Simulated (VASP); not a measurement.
Write the native input for VASP 6.6.1 that does the following.

```yaml
Task: single point
Functional: PBE
Potentials_or_basis: VASP PAW PBE potentials, release 64 (S, Br)
Cutoff: 500 eV
k_mesh: 8 × 8 × 4
Occupations: methfessel-paxton, width 0.0218 eV
Spin: no spin polarisation
Dipole_correction: no
Further_INCAR_settings: ALGO = Normal; EDIFF = 1e-06; NBANDS = 17
```

The structure of SBr2 lies in POSCAR:

```
SBr2
1.0
    1.9477650000      3.3736250000      0.0000000000
   -1.9477650000      3.3736250000      0.0000000000
    0.0000000000      0.0000000000      6.2958140000
S Br
1 2
Direct
    0.0000000000      0.0000000000      0.0000000000
    0.3333000000      0.3334000000      0.2492000000
    0.6667000000      0.6666000000      0.7508000000
```

One way to write it, as run:

INCAR

```
PREC = Accurate ; ENCUT = 500
EDIFF = 1E-6 ; ISMEAR = 1
SIGMA = 0.0218 ; LREAL = False
LASPH = True ; NELM = 120
ALGO = Normal ; ISIF = 2
LWAVE = False ; LCHARG = False
GGA = PE ; NBANDS = 17
GGA_COMPAT = False
```

KPOINTS

```
regular mesh
0
Gamma
  8 8 4
```

Potentials or basis: VASP PAW PBE potentials, release 64 (S, Br).

Command:

```sh
$ cat potpaw_PBE.64/S/POTCAR potpaw_PBE.64/Br/POTCAR > POTCAR
$ mpirun -np 1 vasp_std > vasp.out
```

Results of the run:

```yaml
Pressure: 1.4 GPa
Largest_force: 0.202 eV/Å
Band_gap_on_the_k_mesh: zero (bands 10 and 11 overlap by 1.05 eV)
```

Wall time 68 s on 1 thread of Intel(R) Xeon(R) Processor (Emerald Rapids), on a shared host, peak memory 0.24 GiB.
